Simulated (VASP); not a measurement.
# Rb (Immm) in VASP: notebook, part 2 of 2

VASP 6.6.1.

## 4. Single point, PBEsol

Contents of INCAR:

```
PREC = Accurate
ENCUT = 500
EDIFF = 1E-6
ISMEAR = -1
SIGMA = 0.1
LREAL = F
LASPH = T
NELM = 120
ALGO = Normal
ISIF = 2
LWAVE = F
LCHARG = T
GGA = PS
LELF = T
LVHAR = T
NBANDS = 10
GGA_COMPAT = F
```

Contents of KPOINTS:

```
regular mesh
0
Gamma
  8 8 8
```

Contents of POSCAR:

```
Rb
1.0
    0.0090997117      3.6398846700      3.6398846700
    3.6398846700      0.0090997117      3.6398846700
    3.6489843817      3.6489843817      0.0000000000
Rb
1
Direct
    0.0000000000      0.0000000000      0.0000000000
```

Potentials or basis: VASP PAW PBE potentials, release 64 (Rb_sv).

Launch:

```
cat potpaw_PBE.64/Rb_sv/POTCAR > POTCAR
mpirun -np 1 vasp_std > vasp.out
```

OUTCAR:

```text
PREC = Accurate
   ENCUT = 500
   EDIFF = 1E-6
   ISMEAR = -1
   LREAL = F
   LASPH = T
   NELM = 120
   ISIF = 2
   GGA = PS

 ion  position               nearest neighbor table
   1  0.000  0.000  0.000-

  LATTYP: Found a body centered orthorhombic cell.
 ALAT       =     5.1347053301
 B/A-ratio  =     1.0050125313
 C/A-ratio  =     1.4177579573

  Lattice vectors:

 A1 = (   3.6398846700,   0.0090997117,  -3.6398846700)
 A2 = (  -3.6398846700,  -0.0090997117,  -3.6398846700)
 A3 = (   0.0090997117,   3.6398846700,   3.6398846700)

Analysis of symmetry for initial positions (statically):
=====================================================================
 Subroutine PRICEL returns:
 Original cell was already a primitive cell.

 Routine SETGRP: Setting up the symmetry group for a
 body centered orthorhombic supercell.

 Subroutine GETGRP returns: Found  8 space group operations
 (whereof  8 operations were pure point group operations)
 out of a pool of  8 trial point group operations.

The static configuration has the point symmetry D_2h.

Analysis of symmetry for dynamics (positions and initial velocities):
=====================================================================
 Subroutine PRICEL returns:
 Original cell was already a primitive cell.

 Routine SETGRP: Setting up the symmetry group for a
 body centered orthorhombic supercell.

 Subroutine GETGRP returns: Found  8 space group operations
 (whereof  8 operations were pure point group operations)
 out of a pool of  8 trial point group operations.

The dynamic configuration has the point symmetry D_2h.

 Subroutine INISYM returns: Found  8 space group operations
 (whereof  8 operations are pure point group operations),
 and found     1 'primitive' translations

----------------------------------------------------------------------------------------

                                     Primitive cell

  volume of cell :      96.4473
[... 110 lines left out ...]
  Thomas-Fermi vector in A             =   1.837455
   LORBIT       =      0    0 simple, 1 ext, 2 COOP (PROOUT), +10 PAW based schemes
   GGA     = PS    functional components
   LHFCALC =     F    Hartree Fock is set to
   AEXX    =    0.0000 exact exchange contribution
   IVDW    =     0    specifies the selected vdW correction
   LEPSILON=     F    determine dielectric tensor
   LRPA    =     F    only Hartree local field effects (RPA)
 non-spin polarized calculation
  energy-cutoff  :      500.00
  volume of cell :       96.45
 maximum number of plane-waves:      2471
 NGX is ok and might be reduce to    40

 number of electron       9.0000000 magnetization

 Free energy of the ion-electron system (eV)
  ---------------------------------------------------
  ext. energy  EPLUGINS =         0.00000000
  ---------------------------------------------------
  free energy    TOTEN  =        -1.03071983 eV

  energy without entropy =       -0.99820303  energy(sigma->0) =       -1.01446143

 E-fermi :  -0.1978     XC(G=0):  -5.3778

 val. band max:       -0.3062356039   @ k =   0.3750   0.0000   0.3750
 cond. band min:      -0.1277466079   @ k =   0.3750   0.1250   0.5000
 fundamental gap:      0.1784889961
 Fermi energy:        -0.1977850788

 k-point     1 :       0.0000    0.0000    0.0000
  band No.  band energies     occupation
      1     -29.0621      2.00000
      2     -13.1151      2.00000
      3     -13.1149      2.00000
      4     -13.1147      2.00000
      5      -2.0736      2.00000
      6       3.3537      0.00000
      7       3.3707      0.00000
      8       3.3882      0.00000
      9       4.6587      0.00000
     10       4.6587      0.00000
[... 287 lines left out ...]
 k-point    24 :       0.2500    0.0000    0.1250
  band No.  band energies     occupation
      1     -29.0607      2.00000
      2     -13.1466      2.00000
      3     -13.1237      2.00000
      4     -13.1224      2.00000
      5      -1.4823      1.99999
      6       2.3606      0.00000
      7       3.2447      0.00000
      8       3.4522      0.00000
      9       3.8694      0.00000
     10       4.8414      0.00000

 [... further k-points ...]

------------------------ aborting loop because EDIFF is reached ----------------------------------------

  FORCE on cell =-STRESS in cart. coord.  units (eV):
  Direction    XX          YY          ZZ          XY          YZ          ZX
  --------------------------------------------------------------------------------------
  -------------------------------------------------------------------------------------
  Total       -0.1473435     -0.1473435     -0.1473800     -0.0046293     -0.0000000     -0.0000000
  in kB       -2.4476622     -2.4476622     -2.4482687     -0.0769022     -0.0000000     -0.0000000
  external PRESSURE =      -2.4478644 kB  Pullay stress =       0.0000000 kB

 VOLUME and BASIS-vectors are now :
 -----------------------------------------------------------------------------
  energy-cutoff  :      500.00
  volume of cell :       96.45
      direct lattice vectors                 reciprocal lattice vectors
     0.009099712  3.639884670  3.639884670    -0.137711268  0.137711268  0.137366990
     3.639884670  0.009099712  3.639884670     0.137711268 -0.137711268  0.137366990
     3.648984382  3.648984382  0.000000000     0.137024429  0.137024429 -0.137366990

 POSITION                                       TOTAL-FORCE (eV/Angst)
 -----------------------------------------------------------------------------------
      0.00000      0.00000      0.00000        -0.000000      0.000000      0.000000
 -----------------------------------------------------------------------------------
    total drift:                               -0.000000     -0.000000     -0.000000

  FREE ENERGIE OF THE ION-ELECTRON SYSTEM (eV)
  ---------------------------------------------------
  free  energy   TOTEN  =        -1.0307198315 eV

  energy  without entropy=       -0.9982030302  energy(sigma->0) =       -1.01446143
```

OSZICAR:

```text
N       E                     dE             d eps       ncg     rms          rms(c)
DAV:   1     0.431607579108E+02    0.43161E+02   -0.31613E+03  1900   0.633E+02
DAV:   2     0.182136728324E+01   -0.41339E+02   -0.40215E+02  2092   0.123E+02
DAV:   3    -0.914299651643E+00   -0.27357E+01   -0.27266E+01  2508   0.323E+01
DAV:   4    -0.102759418473E+01   -0.11329E+00   -0.11279E+00  2638   0.579E+00
DAV:   5    -0.103013600085E+01   -0.25418E-02   -0.25416E-02  2618   0.749E-01    0.101E+00
DAV:   6    -0.103017436310E+01   -0.38362E-04   -0.20598E-03  2674   0.266E-01    0.604E-01
DAV:   7    -0.103063044405E+01   -0.45608E-03   -0.32923E-03  2638   0.334E-01    0.464E-02
DAV:   8    -0.103071290636E+01   -0.82462E-04   -0.12843E-04  2256   0.951E-02    0.165E-02
DAV:   9    -0.103072010629E+01   -0.71999E-05   -0.99868E-06  2662   0.234E-02    0.611E-03
DAV:  10    -0.103071983148E+01    0.27481E-06   -0.29664E-06  2278   0.943E-03
   1 F= -.10307198E+01 E0= -.10144614E+01  d E =-.325168E-01
```

stdout:

```text
POSCAR found type information on POSCAR Rb
 POSCAR found :  1 types and       1 ions
 scaLAPACK will be used
 -----------------------------------------------------------------------------
|                                                                             |
|                                                                             |
|     You enforced a specific xc type in the INCAR file but a different       |
|     I HOPE YOU KNOW WHAT YOU ARE DOING!                                     |
|                                                                             |
 -----------------------------------------------------------------------------

 LDA part: xc-table for (Slater+PW92), standard interpolation
 POSCAR, INCAR and KPOINTS ok, starting setup
 FFT: planning ... GRIDC
 FFT: planning ... GRID_SOFT
 FFT: planning ... GRID
 WAVECAR not read
 entering main loop
```

Wall time 62 s (1 thread of Intel Xeon (Emerald Rapids), shared host); peak memory 0.27 GiB.

Results:

| Item | Value |
| --- | --- |
| Free energy | -1.0307 eV |
| Pressure | -0.2 GPa |
| Band gap on the k mesh | zero (an odd number of electrons rules out a gap without spin polarisation) |

Levels at points of the mesh, in eV from the Fermi level:
| k point | band 1 | band 2 | band 3 | band 4 | band 5 | band 6 | band 7 | band 8 | band 9 | band 10 |
| --- | --- | --- | --- | --- | --- | --- | --- | --- | --- | --- |
| (0.00, 0.00, 0.00) | -28.86 | -12.92 | -12.92 | -12.92 | -1.88 | 3.55 | 3.57 | 3.59 | 4.86 | 4.86 |
| (0.50, 0.00, 0.00) | -28.86 | -12.99 | -12.93 | -12.93 | 0.17 | 0.65 | 3.35 | 3.37 | 5.38 | 5.58 |
| (0.50, 0.50, 0.00) | -28.86 | -12.99 | -12.95 | -12.95 | 0.68 | 1.35 | 1.86 | 4.29 | 4.35 | 4.66 |
| (0.00, 0.00, 0.50) | -28.86 | -12.99 | -12.93 | -12.93 | 0.16 | 0.64 | 3.36 | 3.38 | 5.38 | 5.60 |
| (0.50, 0.00, 0.50) | -28.86 | -12.99 | -12.95 | -12.95 | 0.68 | 1.35 | 1.86 | 4.32 | 4.32 | 4.66 |

Caveat: the PAW data sets were made with another functional, which shifts forces and pressure a little.

## 5. The runs side by side

```csv
cell,gap on the mesh (eV),pressure (GPa)
"a = 5.148, b = 5.148, c = 5.122 Å, angles 60.2, 60.2, 60.3°, 1 atom",none,-0.2
"a = 5.148, b = 5.148, c = 5.135 Å, angles 60.1, 60.1, 60.2°, 1 atom",none,-0.2
"a = 5.148, b = 5.148, c = 5.160 Å, angles 59.9, 59.9, 59.8°, 1 atom",none,-0.2
```

Alike in all rows: task single point; level PBEsol; potentials or basis VASP PAW PBE potentials, release 64 (Rb_sv); no spin polarisation; k mesh 8 × 8 × 8; cutoff (eV) 500; smearing fermi-dirac 0.1 eV.

Caveats: the PAW data sets were made with another functional, which shifts forces and pressure a little.

Absolute energies hang on the potentials; compare differences alone.

The gap in the log of VASP goes by the Fermi energy; the results here count the filled bands.